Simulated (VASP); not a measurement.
Wanted: the native input for a VASP 6.6.1 run.

| Quantity | Value |
| --- | --- |
| Task | relaxation of cell and atoms |
| Functional | PBE |
| Potentials or basis | VASP PAW PBE potentials, release 64 (Li_sv) |
| Cutoff | 600 eV |
| k mesh | 15 × 15 × 4 |
| Occupations | gaussian, width 0.1 eV |
| Spin | no spin polarisation |
| Dipole correction | no |
| Further INCAR settings | ALGO = Fast; EDIFF = 1e-07; IBRION = 2; EDIFFG = -0.01; NSW = 80; ISIF = 3 |

The structure of Li lies in POSCAR:

```
Li
1.0
    3.0582355250      0.0000000000      0.0000000000
   -1.5291177625      2.6485096554      0.0000000000
    0.0000000000      0.0000000000     10.0280565388
Li
4
Direct
    0.0000000000      0.0000000000      0.0000000000
    0.3333333333      0.6666666667      0.2500000000
    0.0000000000      0.0000000000      0.5000000000
    0.6666666667      0.3333333333      0.7500000000
```

This isn't the form of Li at room conditions, which is bcc.

The input as run:

INCAR

```
SYSTEM = Li
PREC = Accurate
ENCUT = 600
EDIFF = 1E-7
ISMEAR = 0
SIGMA = 0.1
LREAL = .False.
LASPH = .True.
NELM = 100
ALGO = Fast
ISIF = 3
LWAVE = .False.
LCHARG = .False.
GGA = PE
IBRION = 2
NSW = 80
EDIFFG = -0.01
```

KPOINTS

```
regular mesh
0
Gamma
  15 15 4
  0 0 0
```

Potentials or basis: VASP PAW PBE potentials, release 64 (Li_sv).

Run with:

```console
$ cat potpaw_PBE.64/Li_sv/POTCAR > POTCAR
$ mpirun -np 1 vasp_std > vasp.out
```

Results of the run:

The relaxed volume is 20.05 Å³/atom and the relaxed cell is a = 3.045 Å, b = 3.045 Å, c = 9.987 Å, α = 90.00°, β = 90.00°, γ = 120.00°. The space group after relaxing (to 0.1 Å) is P6_3/mmc (No. 194) and the energy gained by relaxing is 0.1 meV/atom. The ionic steps are 3. The pressure after relaxing is 0.0 GPa. The band gap on the k mesh is zero (bands 6 and 7 overlap by 4.05 eV).

Caveat: the cutoff is under 1.25 times the usual one of these potentials, so pressure, stress and relaxed cells hold a basis-set (Pulay) error.

Wall time 83 s on 1 thread of Intel(R) Xeon(R) 6975P-C (Granite Rapids), on a shared host, peak memory 0.23 GiB.
